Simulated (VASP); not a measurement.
A run of VASP 6.6.1 is set up as follows.

File POSCAR:

```
GaP
1.0
   -0.0760030886      2.7311581774      2.7311581774
    2.7311581774     -0.0760030886      2.7311581774
    2.7311581774      2.7311581774     -0.0760030886
Ga P
1 1
Direct
   -0.0017104859     -0.0017104859     -0.0017104859
    0.2517104859      0.2517104859      0.2517104859
```

INCAR.step1

```
ALGO     = Normal         # electronic algorithm
EDIFF    = 1E-4           # SCF threshold, eV
ENCUT    = 520            # plane-wave cutoff, eV
GGA      = PE             # functional
GGA_COMPAT= F            
ISMEAR   = -1             # smearing method
LASPH    = T              # aspherical terms in the spheres
LCHARG   = F              # write CHGCAR
LNONCOLLINEAR= T              # non-collinear magnetism
LREAL    = F              # projectors in reciprocal space
LSORBIT  = T              # spin-orbit coupling
LWAVE    = T              # write WAVECAR
MAGMOM   = 0 0 0 0 0 0    # initial moments
NBANDS   = 30             # bands
NELM     = 150            # most SCF steps
PREC     = Accurate       # precision mode
SIGMA    = 0.02           # smearing width, eV
```

Contents of INCAR.step2:

```
ALGO     = Normal         # electronic algorithm
EDIFF    = 1E-6           # SCF threshold, eV
ENCUT    = 520            # plane-wave cutoff, eV
GGA_COMPAT= F            
ISIF     = 2              # what is computed and relaxed
ISMEAR   = -1             # smearing method
ISTART   = 1            
LASPH    = T              # aspherical terms in the spheres
LCHARG   = F              # write CHGCAR
LMIXTAU  = T            
LNONCOLLINEAR= T              # non-collinear magnetism
LORBIT   = 11             # projections on sites
LORBMOM  = T            
LREAL    = F              # projectors in reciprocal space
LSORBIT  = T              # spin-orbit coupling
LWAVE    = F              # write WAVECAR
MAGMOM   = 0 0 0 0 0 0    # initial moments
METAGGA  = R2SCAN         # meta-GGA
NBANDS   = 30             # bands
NELM     = 150            # most SCF steps
PREC     = Accurate       # precision mode
SIGMA    = 0.02           # smearing width, eV
```

KPOINTS

```
k-points
0
Gamma
  8 8 8
```

Potentials or basis: VASP PAW PBE potentials, release 64 (Ga_d, P).

Launch:

```sh
$ cat potpaw_PBE.64/Ga_d/POTCAR potpaw_PBE.64/P/POTCAR > POTCAR
$ cp INCAR.step1 INCAR
$ mpirun -np 1 vasp_ncl > vasp.out
$ cp INCAR.step2 INCAR
$ mpirun -np 1 vasp_ncl > vasp.out
```

(1) What does it give for the net moment?

(2) Estimate the largest force.

(3) Predict the pressure.

Results:

(1) 0.00 μB per cell.

(2) 0.008 eV/Å.

(3) -3.7 GPa.

Caveat: the cell differs from its parent crystal (epitaxial 111 strain +3.0%); the PAW data sets were made with another functional, which shifts forces and pressure a little.

The r2SCAN single point with spin-orbit coupling behind this (2 atoms in its input) took 38 min of wall time on one MPI rank of virtual AMD Turin. The host was shared with other jobs, which can slow a run.
